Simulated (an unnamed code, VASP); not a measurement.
## One calculation of SnGeH, two programs

```
Ge Sn H
1.0
     4.33841    0.00000    0.00000
    -2.16920    3.75717    0.00000
     0.00000    0.00000   18.07709
Ge Sn H
1 1 1
Direct
  0.33333 0.66667 0.26426
  0.66667 0.33333 0.22127
  0.55556 0.55556 0.44681
```

Alike in both runs: task single point; functional PBE; dispersion D3(BJ); k mesh 6 × 6 × 1; occupations gaussian, width 0.05 eV; collinear spin.

|  | VASP | unnamed code |
| --- | --- | --- |
| version | VASP 6.6.1 | unnamed code |
| potentials or method | VASP PAW PBE potentials, release 64 (Ge_d, Sn_d, H) | scalar-relativistic, plane waves, PAW |
| plane-wave cutoff (eV) | 410 | 420 |
| valence electrons in the cell | 29 | 29 |

|  | VASP | unnamed code | unnamed code less VASP |
| --- | --- | --- | --- |
| gap on the k mesh at the Fermi level (eV) | 0.15 | 0.16 | +0.001 |
| least direct gap on the mesh (eV) | 0.15 | 0.16 | +0.001 |
| rms of the force components (eV/Å) | 0.024 | 0.023 | -0.0006 |
| net moment per atom (μB) | 0.33 | 0.33 | 0.000 |
| size of the moment on the site where the two differ most (μB) | 0.38 | 0.92 | +0.539 |

Site moments also hang on the region over which each program counts them. Atom by atom the forces differ by 0.001 eV/Å (rms over components). The unnamed code's warnings: stability check not made.

Run times:

|  | VASP | unnamed code |
| --- | --- | --- |
| wall time | not given | 39 s |
| run on | 1 core | 1 thread |
| processor | virtual AMD Turin | Arm Neoverse V2 |
| launch command | `mpirun -np 1 vasp_std > vasp.out` | `dft run input.yaml --threads 1 --pin off --max-ram 3072MiB --backend cpu --events-out ev --progress --plain --runs-dir out` |

Each run was timed once on a host shared with other jobs, which can slow it. A time includes anything else that the run computed. The unnamed code was a development build.
